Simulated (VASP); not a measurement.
Write the native input for VASP 6.6.1 that does the following.

```
Task                   : single point
Functional             : PBE
Potentials or basis    : VASP PAW PBE potentials, release 64 (Tl_d, S)
Cutoff                 : 520 eV
k mesh                 : 3 × 3 × 1
Occupations            : gaussian, width 0.1 eV
Spin                   : no spin polarisation
Dipole correction      : yes
Further INCAR settings : ALGO = Normal; EDIFF = 1e-06; NBANDS = 23
```

The structure of Tl2S lies in POSCAR:

```
Tl2S
1.0
    5.5960731445      0.0000002611      0.0000000000
   -2.7980367983      4.8463413740      0.0000000000
    0.0000000000      0.0000000000     23.8000000000
Tl S
2 1
Direct
    0.3333333333      0.6666666667      0.2941176471
    0.6666666667      0.3333333333      0.2941176471
    0.0000000000      0.0000000000      0.2941176471
```

The input as run:

INCAR

```
SYSTEM = Tl2S
  PREC = Accurate
  ENCUT = 520
  EDIFF = 1E-6
  ISMEAR = 0
  SIGMA = 0.1
  LREAL = .False.
  LASPH = .True.
  NELM = 100
  ALGO = Normal
  ISIF = 2
  LWAVE = .False.
  LCHARG = .False.
  LDIPOL = .True.
  IDIPOL = 3
  DIPOL = 0.5 0.5 0.294
  GGA = PE
  NBANDS = 23
```

KPOINTS

```
regular mesh
0
Gamma
  3 3 1
  0 0 0
```

Potentials or basis: VASP PAW PBE potentials, release 64 (Tl_d, S).

Command:

```sh
$ cat potpaw_PBE.64/Tl_d/POTCAR potpaw_PBE.64/S/POTCAR > POTCAR
$ mpirun -np 1 vasp_std > vasp.out
```

It gave:

```yaml
Band_gap_on_the_k_mesh: 1.05 eV, direct
```

Caveat: the k points lie up to 0.43 Å⁻¹ apart; spin-orbit coupling is left out, which moves the levels of the heavy elements.

It took 120 s on 1 thread of Intel Xeon 6975P-C, with other jobs on the host, peak memory 0.65 GiB.
